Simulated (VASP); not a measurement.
# In13Se11 (a cell with a defect) in VASP: further runs, part 2 of 2

VASP 6.6.1.

## (4) Single point, PBEsol, collinear spin

INCAR reads:

```
SYSTEM = In13Se11
PREC = Accurate ; ENCUT = 400
EDIFF = 1E-6 ; ISMEAR = 0
SIGMA = 0.01 ; LREAL = .FALSE.
LASPH = .TRUE. ; NELM = 200
ALGO = Normal ; ISIF = 2
LWAVE = .FALSE. ; LCHARG = .TRUE.
ISPIN = 2 ; MAGMOM = 0.03 0.04 0 0 0.08 0 0 0.01 0.04 0.02 0.04 0 0.01 0.03 0 0.04 0.03 0.02 0 0.02 0.05 0.03 0 0.02
LORBIT = 11 ; NUPDOWN = 1.0
GGA = PS ; LELF = .TRUE.
LVHAR = .TRUE. ; NELECT = 237.0
NBANDS = 140 ; GGA_COMPAT = .FALSE.
```

KPOINTS reads:

```
Automatic mesh
0
Gamma
  1 1 1
  0.25 0.25 0.25
```

POSCAR reads:

```
In13Se11
1.0
   -3.9736966564      6.8826445028      0.0000000000
  -11.9210899693      0.0000000000      0.0000000000
   -1.9868483282      1.1471074171      8.1298164551
In Se
13 11
Direct
    0.4250658139      0.3234175337      0.3161067489
    0.4816797411      0.3248137104     -0.0360827358
    0.4220336174      0.6506394386      0.3477042156
    0.5245448295      0.6401430460      0.0115110943
    0.2135090639      0.4737216850      0.7315087655
    0.4156717460      0.9813482421      0.3421761237
    0.5090092267      0.9896306099      0.0004592739
    0.9137343800      0.3173799315      0.3250476944
    1.0802755252      0.3277138898     -0.0060311501
    0.9112914658      0.6539992609      0.3469753884
    1.0295468466      0.6175527610      0.0157358960
    0.9151285806      0.9852209051      0.3399849538
    1.0216074431      0.9839558912      0.0034795484
    0.2156741320      0.1067526283      0.8302795376
    0.0568390529      0.0729101081      0.5040548255
    0.0675663155      0.4063185007      0.5047461917
    0.2101803602      0.7668662391      0.8667268350
    0.0577371630      0.7451203473      0.5110856462
    0.7324592703      0.0939545725      0.8320397112
    0.5533051797      0.0795157200      0.4970985821
    0.7290689610      0.4289391261      0.8715608443
    0.5603128453      0.4093919865      0.5083498699
    0.7111694234      0.7737000580      0.8632525330
    0.5516561543      0.7436645783      0.5181850233
```

Potentials or basis: VASP PAW PBE potentials, release 64 (In_d, Se).

On the command line:

```sh
cat potpaw_PBE.64/In_d/POTCAR potpaw_PBE.64/Se/POTCAR > POTCAR
mpirun -np 1 vasp_std > vasp.out
```

OUTCAR:

```text
SYSTEM = In13Se11
   PREC = Accurate
   ENCUT = 400
   EDIFF = 1E-6
   ISMEAR = 0
   LREAL = .FALSE.
   LASPH = .TRUE.
   NELM = 200
   ISIF = 2
   ISPIN = 2
   LORBIT = 11
   NUPDOWN = 1.0
   GGA = PS
   NELECT = 237.0

 ion  position               nearest neighbor table
   1  0.425  0.323  0.316-  16 2.72  20 2.74  22 2.75   2 2.90   8 3.87   5 3.94   3 3.96  12 3.97
                            10 4.02
   2  0.482  0.325  0.964-  21 2.70  19 2.77   5 2.84   1 2.90   9 3.12  11 3.57   7 3.83
   3  0.422  0.651  0.348-  24 2.64  22 2.65  18 2.67   4 2.78   6 3.91  10 3.91   5 3.93   8 3.95
                             1 3.96  12 4.01
   4  0.525  0.640  0.012-  21 2.60  17 2.61  23 2.62   3 2.78  11 3.89
   5  0.214  0.474  0.732-  22 2.80   9 2.83   2 2.84  16 2.89  11 2.94  18 3.12   3 3.93   1 3.94
                            10 4.02
   6  0.416  0.981  0.342-  15 2.64  20 2.64  24 2.67   7 2.80   3 3.91  10 3.92  12 3.96  12 3.99
                             8 4.00
   7  0.509  0.990  0.000-  14 2.61  19 2.63  23 2.63   6 2.80   9 3.76   2 3.83  13 3.90
   8  0.914  0.317  0.325-  22 2.68  15 2.74   9 2.80  16 2.80   1 3.87  12 3.93   3 3.95   6 4.00

[... 566 lines left out ...]
 -----------------------------------------------------------------------------------
    total drift:                                0.001774      0.001806      0.001698

  FREE ENERGIE OF THE ION-ELECTRON SYSTEM (eV)
  ---------------------------------------------------
  free  energy   TOTEN  =       -81.1199716119 eV

  energy  without entropy=      -81.1199716119  energy(sigma->0) =      -81.11997161

 total charge

# of ion       s       p       d       tot
------------------------------------------
    1        0.944   0.576   9.873  11.393
    2        0.950   0.612   9.874  11.436
    3        0.890   0.679   9.885  11.453
    4        0.862   0.710   9.894  11.465
    5        1.008   0.589   9.868  11.465
    6        0.882   0.679   9.886  11.447
[... 16 lines left out ...]
   23        1.478   2.342   0.027   3.847
   24        1.485   2.324   0.027   3.835
--------------------------------------------------
tot         28.348  33.962 128.740 191.050

 magnetization (x)

# of ion       s       p       d       tot
------------------------------------------
    1        0.023   0.008   0.001   0.033
    2        0.026   0.022   0.003   0.051
    3        0.001  -0.001   0.000  -0.000
    4        0.001  -0.001   0.001   0.000
    5        0.046   0.041   0.005   0.092
    6       -0.000  -0.001   0.000  -0.000
[... 16 lines left out ...]
   23       -0.000   0.000   0.000   0.001
   24        0.001   0.020   0.000   0.020
--------------------------------------------------
tot          0.177   0.356   0.030   0.563
```

OSZICAR:

```text
N       E                     dE             d eps       ncg     rms          rms(c)
DAV:   1     0.257612347114E+04    0.25761E+04   -0.87162E+04   560   0.165E+03
DAV:   2     0.396442975055E+03   -0.21797E+04   -0.21319E+04   560   0.478E+02
DAV:   3    -0.384043238709E+02   -0.43485E+03   -0.41515E+03   640   0.223E+02
DAV:   4    -0.824012023263E+02   -0.43997E+02   -0.43323E+02   696   0.669E+01
DAV:   5    -0.837886342308E+02   -0.13874E+01   -0.13796E+01   680   0.118E+01    0.197E+01
DAV:   6    -0.812523115323E+02    0.25363E+01   -0.42372E+00   736   0.209E+01    0.971E+00
DAV:   7    -0.811412017858E+02    0.11111E+00   -0.38314E+00   752   0.868E+00    0.341E+00
DAV:   8    -0.811246955956E+02    0.16506E-01   -0.45492E-01   792   0.442E+00    0.277E+00
DAV:   9    -0.811218532915E+02    0.28423E-02   -0.68458E-02   824   0.110E+00    0.152E+00
DAV:  10    -0.811195292300E+02    0.23241E-02   -0.10677E-02   832   0.656E-01    0.388E-01
DAV:  11    -0.811198276930E+02   -0.29846E-03   -0.43738E-03   656   0.389E-01    0.185E-01
DAV:  12    -0.811199261164E+02   -0.98423E-04   -0.39829E-04   792   0.102E-01    0.114E-01
DAV:  13    -0.811199618123E+02   -0.35696E-04   -0.76545E-05   696   0.421E-02    0.435E-02
DAV:  14    -0.811199686418E+02   -0.68295E-05   -0.23467E-05   712   0.255E-02    0.164E-02
DAV:  15    -0.811199709672E+02   -0.23254E-05   -0.54351E-06   568   0.131E-02    0.749E-03
DAV:  16    -0.811199716119E+02   -0.64472E-06   -0.75722E-07   352   0.491E-03
   1 F= -.81119972E+02 E0= -.81119972E+02  d E =-.161550E-15  mag=     1.0000
```

stdout:

```text
POSCAR found type information on POSCAR InSe
 POSCAR found :  2 types and      24 ions
 scaLAPACK will be used
 -----------------------------------------------------------------------------
|                                                                             |
|                                                                             |
|     You have a (more or less) 'large supercell' and for larger cells it     |
|     might be more efficient to use real-space projection operators.         |
|     Therefore, try LREAL= Auto in the INCAR file.                           |
|     Mind: For very accurate calculation, you might also keep the            |
|     reciprocal projection scheme (i.e. LREAL=.FALSE.).                      |
|                                                                             |
 -----------------------------------------------------------------------------

 -----------------------------------------------------------------------------
|                                                                             |
|                                                                             |
|     You enforced a specific xc type in the INCAR file but a different       |
|     I HOPE YOU KNOW WHAT YOU ARE DOING!                                     |
|                                                                             |
 -----------------------------------------------------------------------------

 LDA part: xc-table for (Slater+PW92), standard interpolation
 POSCAR, INCAR and KPOINTS ok, starting setup
 FFT: planning ... GRIDC
 FFT: planning ... GRID_SOFT
 FFT: planning ... GRID
 WAVECAR not read
 entering main loop
 the old and the new charge density differ
 old charge density:   235.00000 new  237.00000
    0.197E+01
```

Wall time 6.3 min (1 thread of Oxide Virtual Turin-like, shared host); peak memory 0.69 GiB.

What came out:

```
Free energy                                           : -81.1200 eV
Largest force                                         : 0.034 eV/Å
Net moment                                            : 1.00 μB per cell
Site moments                                          : In +0.03, +0.05, -0.00, +0.00, +0.09, +0.02, +0.06, +0.01 (each value once); Se +0.03, +0.00, +0.04, +0.02, +0.01, -0.00 (each value once) μB
Valence electrons inside the program's atomic spheres : In 11.39, 11.44, 11.45, 11.46, 11.47 (each value once); Se 3.83, 3.84, 3.82, 3.85 (each value once)
```

Forces in eV/Å, atoms in the order of the input:
```
In  -0.001  0.004 -0.020
In  -0.004 -0.010  0.005
In  -0.004 -0.008 -0.017
In   0.014  0.010  0.014
In  -0.008  0.012  0.002
In   0.003 -0.012 -0.016
In   0.000  0.008  0.012
In  -0.008 -0.011 -0.028
In  -0.009  0.007  0.001
In  -0.007 -0.013 -0.022
In   0.005  0.010  0.000
In  -0.006 -0.010 -0.015
In   0.009  0.018  0.008
Se   0.009 -0.011 -0.021
Se   0.006  0.007  0.022
Se   0.016  0.002  0.025
Se  -0.007 -0.014 -0.014
Se   0.003  0.006  0.027
Se  -0.003 -0.004 -0.027
Se  -0.008  0.006  0.023
Se  -0.001 -0.003 -0.001
Se   0.007  0.000  0.033
Se  -0.002  0.001 -0.015
Se  -0.002  0.006  0.024
```

Caveat: the k points lie up to 0.83 Å⁻¹ apart, too coarse for converged energies, forces and pressures; the cell carries a net charge on a neutralising background, which shifts energy and pressure; the cell is charged against a uniform background, so pressure and absolute levels hang on convention; the PAW data sets were made with another functional, which shifts forces and pressure a little; the total moment is fixed, so each spin has its own Fermi level and the state may be an excited one.

## (5) Single point, PBEsol, collinear spin

INCAR reads:

```
ALGO = Normal
EDIFF = 1E-6
ENCUT = 400
GGA = PS
GGA_COMPAT = F
ISIF = 2
ISMEAR = 0
ISPIN = 2
LASPH = T
LCHARG = F
LORBIT = 11
LREAL = F
LWAVE = F
MAGMOM = 0.03 0.07 0 0 0.06 0 0 0.01 0.02 0 0.03 0.01 0.01 0.05 0 0.02 0.04 0.02 0.06 0.02 0.02 0.03 0.03 0
NBANDS = 140
NELM = 200
NUPDOWN = 1.0
PREC = Accurate
SIGMA = 0.01
```

KPOINTS is that of step 4.

POSCAR reads:

```
In13Se11
1.0
   -3.9736966564      6.8826445028      0.0000000000
  -11.9210899693      0.0000000000      0.0000000000
   -1.9868483282      1.1471074171      8.1298164551
In Se
13 11
Direct
    0.4171867927      0.3114519019      0.3348501172
    0.4943675309      0.3162927093     -0.0128819103
    0.4251790020      0.6506874201      0.3279797349
    0.5050354654      0.6505193024     -0.0072838464
    0.2641171754      0.4910098133      0.7225666947
    0.4291972559      0.9698153645      0.3497984841
    0.5123199400      0.9845900501      0.0087143703
    0.9542584226      0.2988187502      0.3375299533
    1.0499846276      0.3567066487     -0.0033412243
    0.9148982145      0.6347643680      0.3544779320
    0.9842113597      0.6309056642      0.0141792419
    0.9217720788      0.9834369715      0.3399999077
    1.0204730078      0.9890833243     -0.0003398256
    0.2084153056      0.1251113343      0.8517072987
    0.0691884005      0.0630673725      0.5123149235
    0.0746339751      0.4003296172      0.5329312290
    0.1860010278      0.7668112624      0.8565344234
    0.0620296615      0.7374419012      0.4942425654
    0.7182414788      0.1023604431      0.8386463979
    0.5641971126      0.0709881837      0.5036637603
    0.7192517864      0.4318068218      0.8672084832
    0.5838955427      0.4035473152      0.4765812320
    0.6945097514      0.7822971406      0.8406124331
    0.5541434100      0.7308819413      0.5155789189
```

Potentials or basis: VASP PAW PBE potentials, release 64 (In_d, Se).

On the command line:

```sh
cat potpaw_PBE.64/In_d/POTCAR potpaw_PBE.64/Se/POTCAR > POTCAR
mpirun -np 1 vasp_std > vasp.out
```

OUTCAR:

```text
EDIFF = 1E-6
   ENCUT = 400
   GGA = PS
   ISIF = 2
   ISMEAR = 0
   ISPIN = 2
   LASPH = T
   LORBIT = 11
   LREAL = F
   NELM = 200
   NUPDOWN = 1.0
   PREC = Accurate

 ion  position               nearest neighbor table
   1  0.417  0.311  0.335-  20 2.67  16 2.67  22 2.69   2 2.85   8 3.75  10 3.93   5 3.95  12 3.96
                             6 4.00
   2  0.494  0.316  0.987-  21 2.66  19 2.68   1 2.85   5 2.93   9 3.30   7 3.85  11 3.91
   3  0.425  0.651  0.328-  24 2.63  22 2.67  18 2.68   4 2.75   5 3.72  10 3.86   6 3.87  12 3.98

   4  0.505  0.651  0.993-  17 2.60  21 2.61  23 2.63   3 2.75  11 3.74  13 3.95   9 3.98
   5  0.264  0.491  0.723-  22 2.78   2 2.93  18 3.00  11 3.07  16 3.10   9 3.15   3 3.72   1 3.95

   6  0.429  0.970  0.350-  20 2.64  15 2.65  24 2.65   7 2.78   8 3.85   3 3.87  10 3.93  12 3.97
[... 550 lines left out ...]
    -13.96175      3.35527      2.84380         0.000100      0.002195     -0.020656
[... 16 lines left out ...]
    -13.75578      5.74434      6.83402        -0.025620     -0.013279     -0.021999
    -11.93928      4.40540      4.19156         0.004334     -0.002310      0.013375
 -----------------------------------------------------------------------------------
    total drift:                               -0.000104     -0.001080     -0.001999

  FREE ENERGIE OF THE ION-ELECTRON SYSTEM (eV)
  ---------------------------------------------------
  free  energy   TOTEN  =       -91.2947116454 eV

  energy  without entropy=      -91.2947116454  energy(sigma->0) =      -91.29471165

 total charge

# of ion       s       p       d       tot
------------------------------------------
    1        0.895   0.619   9.879  11.393
    2        0.908   0.619   9.870  11.398
    3        0.888   0.657   9.882  11.427
    4        0.854   0.699   9.892  11.444
    5        1.039   0.453   9.861  11.353
    6        0.868   0.669   9.884  11.422
[... 16 lines left out ...]
   23        1.482   2.306   0.027   3.815
   24        1.483   2.306   0.027   3.816
--------------------------------------------------
tot         28.060  33.445 128.702 190.207

 magnetization (x)

# of ion       s       p       d       tot
------------------------------------------
    1        0.027   0.015   0.001   0.043
    2        0.032   0.064   0.003   0.099
    3       -0.000  -0.000   0.000  -0.000
    4       -0.001  -0.000   0.001  -0.000
    5        0.025   0.047   0.005   0.077
    6        0.000  -0.000   0.000   0.000
[... 16 lines left out ...]
   23        0.001   0.024   0.001   0.026
   24        0.000   0.004   0.000   0.004
--------------------------------------------------
tot          0.137   0.417   0.028   0.582
```

Run time: 5.6 min. Hardware: 1 thread of Oxide Virtual Turin-like, shared host; peak memory 0.69 GiB.

What came out:

```
Free energy                                           : -91.2947 eV
Pressure                                              : 0.5 GPa
Largest force                                         : 0.041 eV/Å
Net moment                                            : 1.00 μB per cell
Site moments                                          : In +0.04, +0.10, -0.00, +0.08, +0.00, +0.01, +0.03 (each value once); Se +0.05, -0.00, +0.01, +0.03, +0.02, +0.00 (each value once) μB
Valence electrons inside the program's atomic spheres : In 11.39, 11.40, 11.43, 11.44, 11.35, 11.42, 11.41, 11.38 (each value once); Se 3.79, 3.82, 3.80, 3.81, 3.84 (each value once)
```

Forces on the atoms (eV/Å):
```
In   0.005 -0.007 -0.033
In   0.000 -0.005  0.029
In  -0.005  0.002 -0.025
In  -0.003 -0.004  0.025
In  -0.019  0.005  0.009
In   0.000  0.002 -0.021
In   0.007  0.004  0.022
In  -0.007  0.012 -0.024
In  -0.009  0.012  0.015
In   0.003 -0.003 -0.040
In   0.018  0.004  0.037
In   0.005  0.007 -0.019
In   0.004 -0.006  0.009
Se  -0.012  0.003 -0.018
Se   0.001 -0.009  0.019
Se   0.011  0.005  0.021
Se  -0.010 -0.002 -0.015
Se   0.009 -0.010  0.018
Se  -0.016  0.018 -0.015
Se   0.019 -0.008  0.023
Se   0.025 -0.005 -0.022
Se  -0.003  0.000  0.013
Se  -0.026 -0.013 -0.022
Se   0.004 -0.002  0.013
```

Stress tensor (GPa, compression positive):
```
-0.22 -0.01  1.14
-0.01  1.28  0.33
 1.14  0.33  0.54
```

Caveat: the k points lie up to 0.83 Å⁻¹ apart, too coarse for converged energies, forces and pressures; the PAW data sets were made with another functional, which shifts forces and pressure a little; the total moment is fixed, so each spin has its own Fermi level and the state may be an excited one.
